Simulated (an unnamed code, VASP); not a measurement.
# Two plane-wave programs on K

Contents of POSCAR:

```
K
1.0
    4.4144247520      0.0000000000      0.0000000000
   -0.0015065291      4.4190526552      0.0000000000
   -2.1457294154     -2.1873041691      8.0101231435
K
2
Direct
    0.3688105000      0.6209596000      0.7506401400
    0.6311895000      0.3790404000      0.2493598600
```

Contents of INCAR.step1:

```
PREC = Accurate
ENCUT = 520
ISMEAR = 0
SIGMA = 0.1
LREAL = False
LASPH = True
NELM = 60
NBANDS = 16
GGA = PE
ALGO = Normal
EDIFF = 1E-4
LWAVE = True
LCHARG = False
```

File INCAR.step2:

```
PREC = Accurate
ENCUT = 520
EDIFF = 1E-7
ISMEAR = 0
SIGMA = 0.1
LREAL = False
LASPH = True
NELM = 60
ALGO = Normal
ISIF = 2
LWAVE = False
LCHARG = False
METAGGA = R2SCAN
LMIXTAU = True
NBANDS = 16
ISTART = 1
```

The input KPOINTS:

```
Automatic mesh
0
Gamma
  2 2 1
```

Input for the unnamed code:

```yaml
crystal:
  lattice:
    - [4.414424752, 0.0, 0.0]
    - [-0.0015065291, 4.4190526552, 0.0]
    - [-2.1457294154, -2.1873041691, 8.0101231435]
  atoms:
    - { symbol: K, position: [0.3688105, 0.6209596, 0.75064014] }
    - { symbol: K, position: [0.6311895, 0.3790404, 0.24935986] }
basis:
  ecutwfc: 500
kpoints:
  mp_grid: { grid: [2, 2, 1] }
hamiltonian:
  xc: r2scan
scf:
  occupations: { method: gaussian, width: 0.1 }
output:
  forces: true
  stress: true
  eigenvalues: true
```

Alike in both runs: task single point; functional r2SCAN; k mesh 2 × 2 × 1; occupations gaussian, width 0.1 eV; no spin polarisation.

```csv
,VASP,unnamed code
version,VASP 6.6.1,unnamed code
potentials or method,"VASP PAW PBE potentials, release 64 (K_sv), cutoff 520 eV","scalar-relativistic, plane waves, PAW"
valence electrons in the cell,18,18
```

The unnamed code gave:

```
gap on the k mesh at the Fermi level (eV)                     : none
pressure (GPa)                                                : 0.3
traceless stress, the component that is largest in VASP (GPa) : -1.70
rms of the force components (eV/Å)                            : 0.005
```

Question: Estimate VASP's values.

Answer: gap on the k mesh at the Fermi level (eV): none; pressure (GPa): 0.4; traceless stress, the component that is largest in VASP (GPa): -1.72; rms of the force components (eV/Å): 0.004.

VASP's potentials were made for PBE, not for r2SCAN. Atom by atom the forces differ by 0.001 eV/Å (rms over components). A gap of «none» marks a metal or a gap that the smearing closes.

The k mesh is coarse, so the values compare programs but aren't converged.
